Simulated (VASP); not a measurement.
# EuSb (P-6m2) in VASP: further runs

The runs below take EuSb through single point, with PBE.

Program: VASP 6.6.1. These are calculated values, not measurements. Logs are shortened: lines on timing, memory, paths and dates and some standing lists are left out, and cuts for length are marked.

### 1 The cell of the first run

Symmetry: P-6m2, No. 187, hexagonal system. The conventional cell has a = 4.216 Å, b = 4.216 Å, c = 4.406 Å, α = 90.00°, β = 90.00°, γ = 120.00°. Within 4.3 Å of Eu (site symmetry -6m2) lie 6 Sb at 3.28 Å and 6 Eu at 4.22 Å. Sb (site symmetry -6m2) has 6 Eu at 3.28 Å and 6 Sb at 4.22 Å within 4.3 Å.

### 2 Single point, PBE, collinear spin, ferromagnetic start

File INCAR:

```
PREC = Accurate
ENCUT = 520
EDIFF = 1E-7
ISMEAR = 0
SIGMA = 0.05
LREAL = False
LASPH = True
NELM = 150
ALGO = Normal
ISIF = 2
LWAVE = False
LCHARG = False
ISPIN = 2
MAGMOM = 7.36 0
LORBIT = 11
LMAXMIX = 6
GGA = PE
NBANDS = 22
```

File KPOINTS:

```
Automatic mesh
0
Gamma
  10 10 8
```

File POSCAR:

```
EuSb
1.0
    4.2160831551      0.0000000000      0.0000000000
   -2.1080415775      3.6512351168      0.0000000000
    0.0000000000      0.0000000000      4.4062680008
Eu Sb
1 1
Direct
    0.0000000000      0.0000000000      0.0000000000
    0.6666666667      0.3333333333      0.5000000000
```

Potentials or basis: VASP PAW PBE potentials, release 64 (Eu, Sb).

The run is started by

```sh
$ cat potpaw_PBE.64/Eu/POTCAR potpaw_PBE.64/Sb/POTCAR > POTCAR
$ mpirun -np 1 vasp_std > vasp.out
```

OUTCAR:

```text
PREC = Accurate
   ENCUT = 520
   EDIFF = 1E-7
   ISMEAR = 0
   LREAL = False
   LASPH = True
   NELM = 150
   ISIF = 2
   ISPIN = 2
   LORBIT = 11
   GGA = PE

 ion  position               nearest neighbor table
   1  0.000  0.000  0.000-   2 3.28   2 3.28   2 3.28   2 3.28   2 3.28   2 3.28
   2  0.667  0.333  0.500-   1 3.28   1 3.28   1 3.28   1 3.28   1 3.28   1 3.28

  LATTYP: Found a hexagonal cell.
 ALAT       =     4.2160831551
 C/A-ratio  =     1.0451093678

  Lattice vectors:

 A1 = (   4.2160831551,   0.0000000000,   0.0000000000)
 A2 = (  -2.1080415775,   3.6512351168,   0.0000000000)
 A3 = (   0.0000000000,   0.0000000000,   4.4062680008)

Analysis of symmetry for initial positions (statically):
=====================================================================
 Subroutine PRICEL returns:
 Original cell was already a primitive cell.

 Routine SETGRP: Setting up the symmetry group for a
 hexagonal supercell.

 Subroutine GETGRP returns: Found 12 space group operations
 (whereof 12 operations were pure point group operations)
 out of a pool of 24 trial point group operations.

The static configuration has the point symmetry D_3h.

Analysis of symmetry for dynamics (positions and initial velocities):
=====================================================================
 Subroutine PRICEL returns:
 Original cell was already a primitive cell.

 Routine SETGRP: Setting up the symmetry group for a
 hexagonal supercell.

 Subroutine GETGRP returns: Found 12 space group operations
 (whereof 12 operations were pure point group operations)
 out of a pool of 24 trial point group operations.

The dynamic configuration has the point symmetry D_3h.

Analysis of structural, dynamic, and magnetic symmetry:
=====================================================================
 Subroutine PRICEL returns:
 Original cell was already a primitive cell.

 Routine SETGRP: Setting up the symmetry group for a
 hexagonal supercell.

 Subroutine GETGRP returns: Found 12 space group operations
 (whereof 12 operations were pure point group operations)
 out of a pool of 24 trial point group operations.

The overall configuration has the point symmetry D_3h.

 Subroutine INISYM returns: Found 12 space group operations
 (whereof 12 operations are pure point group operations),
 and found     1 'primitive' translations

----------------------------------------------------------------------------------------

                                     Primitive cell

  volume of cell :      67.8297

  direct lattice vectors                    reciprocal lattice vectors
     4.216083155  0.000000000  0.000000000     0.237186973  0.136939963  0.000000000
    -2.108041577  3.651235117  0.000000000     0.000000000  0.273879925  0.000000000
     0.000000000  0.000000000  4.406268001     0.000000000  0.000000000  0.226949427

  length of vectors
     4.216083155  4.216083155  4.406268001     0.273879925  0.273879925  0.226949427

  position of ions in fractional coordinates (direct lattice)
     0.000000000  0.000000000  0.000000000
     0.666666667  0.333333333  0.500000000

  ion indices of the primitive-cell ions
   primitive index   ion index
                 1           1
                 2           2

----------------------------------------------------------------------------------------

 KPOINTS: Automatic mesh

Automatic generation of k-mesh.
 Grid dimensions read from file:
 generate k-points for:   10   10    8

 Generating k-lattice:

  Cartesian coordinates                     Fractional coordinates (reciprocal lattice)
     0.023718697  0.013693996  0.000000000     0.100000000 -0.000000000  0.000000000
     0.000000000  0.027387993  0.000000000     0.000000000  0.100000000  0.000000000
     0.000000000  0.000000000  0.028368678     0.000000000  0.000000000  0.125000000

  Length of vectors
     0.027387993  0.027387993  0.028368678

  Shift w.r.t. Gamma in fractional coordinates (k-lattice)
     0.000000000  0.000000000  0.000000000

 Subroutine IBZKPT returns following result:
 ===========================================

 Found     70 irreducible k-points:

 Following reciprocal coordinates:
            Coordinates               Weight
  0.000000  0.000000  0.000000      1.000000
  0.100000  0.000000  0.000000      6.000000
  0.200000  0.000000  0.000000      6.000000
  0.300000  0.000000  0.000000      6.000000
  0.400000  0.000000  0.000000      6.000000
  0.500000  0.000000  0.000000      3.000000
[... 16 lines left out ...]
  0.300000  0.100000  0.125000     24.000000
  0.400000  0.100000  0.125000     24.000000
 [... further k-points ...]
   k-points           NKPTS =     70   k-points in BZ     NKDIM =     70   number of bands    NBANDS=     22
   number of dos      NEDOS =    301   number of ions     NIONS =      2
   total plane-waves  NPLWV =  36864
   dimension x,y,z NGX =    32 NGY =   32 NGZ =   36
   dimension x,y,z NGXF=    64 NGYF=   64 NGZF=   72
   ions per type =               1   1
   NGX,Y,Z   is equivalent  to a cutoff of  12.62, 12.62, 13.58 a.u.
   NGXF,Y,Z  is equivalent  to a cutoff of  25.24, 25.24, 27.17 a.u.
 SYSTEM =  unknown system
   PREC   = accura    normal or accurate (medium, high low for compatibility)
   ISTART =      0    job   : 0-new  1-cont  2-samecut
   ICHARG =      2    charge: 1-file 2-atom 10-const
   ISPIN  =      2    spin polarized calculation?
   LNONCOLLINEAR =      F non collinear calculations
   LSORBIT =      F    spin-orbit coupling
   LASPH  =      T    aspherical Exc in radial PAW
   ENCUT  =  520.0 eV  38.22 Ry    6.18 a.u.   7.84  7.84  8.19*2*pi/ulx,y,z
   NELM   =    150;   NELMIN=  2; NELMDL= -5     # of ELM steps
   EDIFF  = 0.1E-06   stopping-criterion for ELM
   LREAL  =      F    real-space projection
   EDIFFG = 0.1E-05   stopping-criterion for IOM
   NSW    =      0    number of steps for IOM
   IBRION =     -1    ionic relax: 0-MD 1-quasi-New 2-CG
   NFREE  =      0    steps in history (QN), initial steepest desc. (CG)
   ISIF   =      2    stress and relaxation
   ISYM   =      2    0-nonsym 1-usesym 2-fastsym
   POTIM  = 0.5000    time-step for ionic-motion
   TEBEG  =    0.0;   TEEND  =   0.0 temperature during run
   PSTRESS=    0.0 pullay stress
   NELECT =      22.0000    total number of electrons
   NUPDOWN=      -1.0000    fix difference up-down
   EMIN   =  10.00;   EMAX   =-10.00  energy-range for DOS
   EFERMI =   0.00;   METHOD = LEGACY
   ISMEAR =     0;   SIGMA  =   0.05  broadening in eV -4-tet -1-fermi 0-gaus
   EFERMI_NEDOS =   21; number of points for ismear=-14 and -15
   IALGO  =     38    algorithm
   IMIX   =      4    mixing-type and parameters
     AMIX     =   0.40;   BMIX     =  1.00
     AMIX_MAG =   1.60;   BMIX_MAG =  1.00
  volume/ion in A,a.u.               =      33.91       228.87
  Fermi-wavevector in a.u.,A,eV,Ry     =   1.124801  2.125566 17.213788  1.265178
  Thomas-Fermi vector in A             =   2.261475
   LORBIT       =     11    0 simple, 1 ext, 2 COOP (PROOUT), +10 PAW based schemes
   GGA     = PE    functional components
   LHFCALC =     F    Hartree Fock is set to
   AEXX    =    0.0000 exact exchange contribution
   IVDW    =     0    specifies the selected vdW correction
   LEPSILON=     F    determine dielectric tensor
   LRPA    =     F    only Hartree local field effects (RPA)
 spin polarized calculation
 Gauss-broadening in eV      SIGMA  =   0.05
  energy-cutoff  :      520.00
  volume of cell :       67.83
 maximum number of plane-waves:      1850
 NGX is ok and might be reduce to    32
   NGX = 15   NGY = 15   NGZ = 17

 number of electron      22.0000004 magnetization       6.6981260

 Free energy of the ion-electron system (eV)
  ---------------------------------------------------
  ext. energy  EPLUGINS =         0.00000000
  ---------------------------------------------------
  free energy    TOTEN  =       -17.11654995 eV

  energy without entropy =      -17.11355931  energy(sigma->0) =      -17.11505463

 E-fermi :   3.9037     XC(G=0):  -9.3268

 val. band max:        3.8993977537   @ k =   0.3000   0.0000   0.0000
 cond. band min:       3.9074028559   @ k =   0.3000   0.1000   0.2500
 fundamental gap:      0.0080051022
 Fermi energy:         3.9037037718

 spin component 1

 k-point     1 :       0.0000    0.0000    0.0000
  band No.  band energies     occupation
      1     -37.3663      1.00000
      2     -16.0523      1.00000
      3     -16.0523      1.00000
      4     -16.0225      1.00000
      5      -5.3308      1.00000
      6       3.2297      1.00000
[... 14 lines left out ...]
     21       8.3925      0.00000
     22      10.9509      0.00000
[... 552 lines left out ...]
  band No.  band energies     occupation
      1     -37.3583      1.00000
      2     -16.2205      1.00000
      3     -16.1019      1.00000
      4     -16.0050      1.00000
      5      -4.1529      1.00000
      6       0.8877      1.00000
[... 14 lines left out ...]
     21       9.9105      0.00000
     22      10.9981      0.00000

 [... further k-points ...]

 spin component 2

 k-point     1 :       0.0000    0.0000    0.0000
  band No.  band energies     occupation
      1     -34.3342      1.00000
      2     -13.8597      1.00000
      3     -13.8512      1.00000
      4     -13.8512      1.00000
      5      -5.3316      1.00000
      6       3.8727      0.80975
[... 14 lines left out ...]
     21       9.2831      0.00000
     22      11.4569      0.00000
[... 552 lines left out ...]
  band No.  band energies     occupation
      1     -34.3231      1.00000
      2     -14.0827      1.00000
      3     -13.9172      1.00000
      4     -13.8339      1.00000
      5      -4.1502      1.00000
      6       1.0339      1.00000
[... 14 lines left out ...]
     21      10.7074      0.00000
     22      11.5650      0.00000

 [... further k-points ...]
[... 5 lines left out ...]
  --------------------------------------------------------------------------------------
  -------------------------------------------------------------------------------------
  Total       -0.0479503     -0.0479503     -0.0815384     -0.0000000      0.0000000      0.0000000
  in kB       -1.1326131     -1.1326131     -1.9259858     -0.0000000      0.0000000      0.0000000
  external PRESSURE =      -1.3970707 kB  Pullay stress =       0.0000000 kB

 VOLUME and BASIS-vectors are now :
 -----------------------------------------------------------------------------
  energy-cutoff  :      520.00
  volume of cell :       67.83
      direct lattice vectors                 reciprocal lattice vectors
     4.216083155  0.000000000  0.000000000     0.237186973  0.136939963  0.000000000
    -2.108041577  3.651235117  0.000000000     0.000000000  0.273879925  0.000000000
     0.000000000  0.000000000  4.406268001     0.000000000  0.000000000  0.226949427

 POSITION                                       TOTAL-FORCE (eV/Angst)
 -----------------------------------------------------------------------------------
      0.00000      0.00000      0.00000         0.000000      0.000000      0.000000
      2.10804      1.21708      2.20313        -0.000000      0.000000      0.000000
 -----------------------------------------------------------------------------------
    total drift:                               -0.000000      0.000000     -0.000000

  FREE ENERGIE OF THE ION-ELECTRON SYSTEM (eV)
  ---------------------------------------------------
  free  energy   TOTEN  =       -17.1165499510 eV

  energy  without entropy=      -17.1135593063  energy(sigma->0) =      -17.11505463

 total charge

# of ion       s       p       d       f       tot
--------------------------------------------------
    1        2.043   5.738   0.344   6.573  14.699
    2        1.145   1.323   0.010   0.000   2.478
--------------------------------------------------
tot          3.188   7.061   0.354   6.573  17.177

 magnetization (x)

# of ion       s       p       d       f       tot
--------------------------------------------------
    1       -0.010  -0.113   0.063   6.546   6.486
    2       -0.006  -0.059   0.002   0.000  -0.064
--------------------------------------------------
tot         -0.017  -0.172   0.065   6.546   6.422
```

Run time: 3.7 min. Hardware: 1 thread of Intel Xeon Platinum 8488C (Sapphire Rapids), shared host; peak memory 0.35 GiB.

Results:

| Quantity | Value |
| --- | --- |
| Free energy | -17.1165 eV |
| Pressure | -0.1 GPa |
| Net moment | 6.70 μB per cell |
| Site moments | Eu +6.49; Sb -0.06 μB |
| Valence electrons inside the program's atomic spheres | Eu 14.70; Sb 2.48 |

Stress tensor (GPa, compression positive):
```
-0.11  0.00  0.00
 0.00 -0.11  0.00
 0.00  0.00 -0.19
```

Caveat: spin-orbit coupling is left out, which moves the levels of the heavy elements; a cell with one magnetic atom can't hold antiferromagnetic order, which such compounds often take; without U or exact exchange the f levels are misplaced, which can close gaps and shift moments and volumes.

### 3 Single point, PBE, collinear spin, ferromagnetic start

File INCAR:

```
SYSTEM = EuSb
PREC = Accurate ; ENCUT = 520
EDIFF = 1E-7 ; ISMEAR = 0
SIGMA = 0.05 ; LREAL = .False.
LASPH = .True. ; NELM = 150
ALGO = Normal ; ISIF = 2
LWAVE = .False. ; LCHARG = .False.
ISPIN = 2 ; MAGMOM = 0.5 0
LORBIT = 11 ; LMAXMIX = 6
GGA = PE ; NBANDS = 22
```

File KPOINTS:

```
Automatic mesh
0
Gamma
  10 10 8
  0 0 0
```

POSCAR is that of step 2.

Potentials or basis: VASP PAW PBE potentials, release 64 (Eu, Sb).

The run is started by

```sh
$ cat potpaw_PBE.64/Eu/POTCAR potpaw_PBE.64/Sb/POTCAR > POTCAR
$ mpirun -np 1 vasp_std > vasp.out
```

Wall time 4.8 min (1 thread of Intel Xeon Platinum 8488C (Sapphire Rapids), shared host); peak memory 0.35 GiB.

Results (log left out):

| Quantity | Value |
| --- | --- |
| Free energy | -17.1165 eV |
| Pressure | -0.1 GPa |
| Net moment | 6.70 μB per cell |
| Site moments | Eu +6.49; Sb -0.06 μB |
| Valence electrons inside the program's atomic spheres | Eu 14.70; Sb 2.48 |

Stress tensor (GPa, compression positive):
```
-0.12  0.00  0.00
 0.00 -0.12  0.00
 0.00  0.00 -0.20
```

Levels at points of the mesh, in eV from the Fermi level:
Spin up:
| k point | band 11 | band 12 | band 13 | band 14 | band 15 | band 16 | band 17 | band 18 |
| --- | --- | --- | --- | --- | --- | --- | --- | --- |
| (0.00, 0.00, 0.00) | -0.31 | -0.22 | 0.01 | 0.20 | 0.20 | 0.41 | 3.34 | 3.75 |
| (0.50, 0.00, 0.00) | -0.27 | -0.27 | -0.27 | -0.14 | 0.53 | 0.68 | 3.25 | 4.30 |
| (0.00, 0.00, 0.50) | -0.26 | -0.26 | -0.22 | 0.85 | 0.85 | 2.12 | 2.12 | 3.53 |
| (0.50, 0.00, 0.50) | -0.31 | -0.27 | -0.26 | -0.25 | -0.22 | 0.96 | 4.12 | 4.31 |
Spin down:
| k point | band 5 | band 6 | band 7 | band 8 | band 9 | band 10 | band 11 | band 12 |
| --- | --- | --- | --- | --- | --- | --- | --- | --- |
| (0.00, 0.00, 0.00) | -9.24 | -0.03 | 0.29 | 0.29 | 0.57 | 3.23 | 4.09 | 4.09 |
| (0.50, 0.00, 0.00) | -8.06 | -3.09 | -0.71 | 0.28 | 1.07 | 3.88 | 4.01 | 4.01 |
| (0.00, 0.00, 0.50) | -8.29 | -3.59 | 0.69 | 0.69 | 2.87 | 2.87 | 3.86 | 3.95 |
| (0.50, 0.00, 0.50) | -8.01 | -2.11 | -2.06 | -0.57 | 1.52 | 3.75 | 4.27 | 4.37 |

Caveat: spin-orbit coupling is left out, which moves the levels of the heavy elements; a cell with one magnetic atom can't hold antiferromagnetic order, which such compounds often take; without U or exact exchange the f levels are misplaced, which can close gaps and shift moments and volumes. The state reached can hang on the start; a lower one may exist.
